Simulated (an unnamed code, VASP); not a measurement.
# Two plane-wave programs on In

POSCAR

```
In
1.0
   -1.8825252400      1.8825252400      1.8825252400
    1.8825252400     -1.8825252400      1.8825252400
    1.8825252400      1.8825252400     -1.8825252400
In
1
Direct
    0.0000000000      0.0000000000      0.0000000000
```

Contents of INCAR.step1:

```
PREC = Accurate ; ENCUT = 600
EDIFF = 1E-5 ; ISMEAR = -1
SIGMA = 0.05 ; LREAL = False
LASPH = True ; NELM = 60
ALGO = Normal ; LWAVE = True
LCHARG = False ; GGA = PE
NBANDS = 12
```

INCAR.step2

```
PREC = Accurate ; ENCUT = 600
EDIFF = 1E-7 ; ISMEAR = -1
SIGMA = 0.05 ; LREAL = False
LASPH = True ; NELM = 60
ALGO = Normal ; ISIF = 3
LWAVE = False ; LCHARG = False
GGA = PS ; LHFCALC = True
AEXX = 0.25 ; HFSCREEN = 0.207
PRECFOCK = Normal ; IBRION = 2
NSW = 60 ; EDIFFG = -0.01
ISTART = 1
```

The input KPOINTS:

```
regular mesh
0
Gamma
  5 5 5
```

File input:

```
crystal:
  lattice:
    - [-1.88252524, 1.88252524, 1.88252524]
    - [1.88252524, -1.88252524, 1.88252524]
    - [1.88252524, 1.88252524, -1.88252524]
  atoms:
    - { symbol: In, position: [0.0, 0.0, 0.0] }
hamiltonian:
  xc:
    exchange: hjs_pbesol
    correlation: pbesol
    exx: { coeff: 0.25, omega: 0.207 }
  pseudopotentials: { kind: paw }
kpoints:
  mp_grid: { grid: [5, 5, 5] }
scf:
  occupations: { method: fermi_dirac, width: 0.05 }
output:
  forces: true
  stress: true
  eigenvalues: true
relax:
  f_tol: 0.01
  max_steps: 40
  cell: { stress_tol: 0.05 }
```

Alike in both runs: task relaxation of cell and atoms; functional PBEsol-based screened hybrid with a share of 0.25 of exact exchange and HFSCREEN = 0.207; k mesh 5 × 5 × 5; occupations fermi-dirac, width 0.05 eV; no spin polarisation.

```csv
,VASP,unnamed code
version,VASP 6.6.1,unnamed code
potentials or method,"VASP PAW PBE potentials, release 64 (In_d)",unnamed-code PAW
plane-wave cutoff (eV),600,420
valence electrons in the cell,13,13
```

|  | VASP | unnamed code | unnamed code less VASP |
| --- | --- | --- | --- |
| gap on the k mesh at the Fermi level, each at its own relaxed structure (eV) | none | none | - |
| relaxed volume (Å³/atom) | 25.29 | 25.23 | -0.058 |
| relaxed length of the cell vector where the two differ most in proportion (Å) | 3.203 | 3.200 | -0.0025 |

VASP's potentials were made for PBE, not for PBEsol-based screened hybrid. A gap of «none» marks a metal or a gap that the smearing closes.

The k mesh is coarse, so the values compare programs but aren't converged. Noted on the unnamed code's run: the plane-wave basis is chosen anew once the cell has moved, so the energies of steps on either side of that aren't comparable.

Time and hardware:

|  | VASP | unnamed code |
| --- | --- | --- |
| wall time | not given | 19 s |
| run on | 1 core | 2 threads |
| processor | Intel Xeon Platinum 8259CL (Skylake/Cascade Lake) | AMD EPYC 7R13 (Zen 3) |
| GPUs | none | 1 NVIDIA H100 GPU |
| launch command | `mpirun -np 1 vasp_std > vasp.out` | not recorded |

Each time is that of a single run on a host shared with other jobs, which can slow it. The unnamed code's time covers its whole relaxation, of 4 steps. The unnamed code was a development build. These times show the scale of the cost.
